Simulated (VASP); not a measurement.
Input of a VASP 6.6.1 run:

The input INCAR:

```
PREC     = Accurate       # precision mode
ENCUT    = 520            # plane-wave cutoff, eV
EDIFF    = 1E-6           # SCF threshold, eV
ISMEAR   = 0              # smearing method
SIGMA    = 0.05           # smearing width, eV
LREAL    = F              # projectors in reciprocal space
LASPH    = T              # aspherical terms in the spheres
NELM     = 100            # most SCF steps
ALGO     = Normal         # electronic algorithm
ISIF     = 2              # what is computed and relaxed
LWAVE    = F              # write WAVECAR
LCHARG   = F              # write CHGCAR
GGA      = PS             # functional
NBANDS   = 18             # bands
```

KPOINTS

```
regular mesh
0
Gamma
  14 14 8
```

File POSCAR:

```
Sc
1.0
    3.2742928126      0.0000000000      0.0000000000
   -1.6371464063      2.8356207551      0.0000000000
    0.0000000000      0.0000000000      5.0851310177
Sc
2
Direct
    0.3333333333      0.6666666667      0.7500000000
    0.6666666667      0.3333333333      0.2500000000
```

Potentials or basis: VASP PAW PBE potentials, release 64 (Sc_sv).

Command:

```sh
$ cat potpaw_PBE.64/Sc_sv/POTCAR > POTCAR
$ mpirun -np 1 vasp_std > vasp.out
```

**Question.** What does it give for the pressure?

**Answer.** 0.0 GPa.

**Question.** Predict the band gap on the k mesh.

**Answer.** Zero (bands 11 and 12 overlap by 1.58 eV).

Stress tensor (GPa, compression positive):
```
 0.07  0.00  0.00
 0.00  0.07  0.00
 0.00  0.00 -0.08
```

Caveat: the PAW data sets were made with another functional, which shifts forces and pressure a little.

The PBEsol single point behind this (2 atoms in its input) took 58 s on one MPI rank of Intel Xeon Platinum 8259CL (Skylake/Cascade Lake). The host was shared with other jobs, which can slow a run.
